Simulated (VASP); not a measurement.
Input of a VASP 6.6.1 run:

File INCAR:

```
  PREC = Accurate
  ENCUT = 500
  EDIFF = 1E-6
  ISMEAR = 0
  SIGMA = 0.02
  LREAL = F
  LASPH = T
  NELM = 120
  ALGO = Normal
  ISIF = 2
  LWAVE = F
  LCHARG = F
  GGA = CA
  NBANDS = 16
  GGA_COMPAT = F
```

KPOINTS

```
Automatic mesh
0
Gamma
  10 10 10
```

POSCAR

```
CdTe
1.0
    0.0000000000      3.1394615214      3.1394615214
    3.1394615214      0.0000000000      3.1394615214
    3.1394615214      3.1394615214      0.0000000000
Cd Te
1 1
Direct
    0.0000000000      0.0000000000      0.0000000000
    0.7500000000      0.7500000000      0.7500000000
```

Potentials or basis: VASP PAW LDA potentials, release 64 (Cd, Te).

Launch:

```sh
$ cat potpaw_LDA.64/Cd/POTCAR potpaw_LDA.64/Te/POTCAR > POTCAR
$ mpirun -np 1 vasp_std > vasp.out
```

Question: Estimate the band gap on the k mesh.

Answer: 0.85 eV.

Question: Estimate the pressure.

Answer: 3.6 GPa.

Caveat: the cell stands under pressure; spin-orbit coupling is left out, which moves the levels of the heavy elements.

The LDA single point behind this (2 atoms in its input) took 21 s of wall time on one MPI rank of Intel Xeon 8481C. The host was shared, so the time is rough.
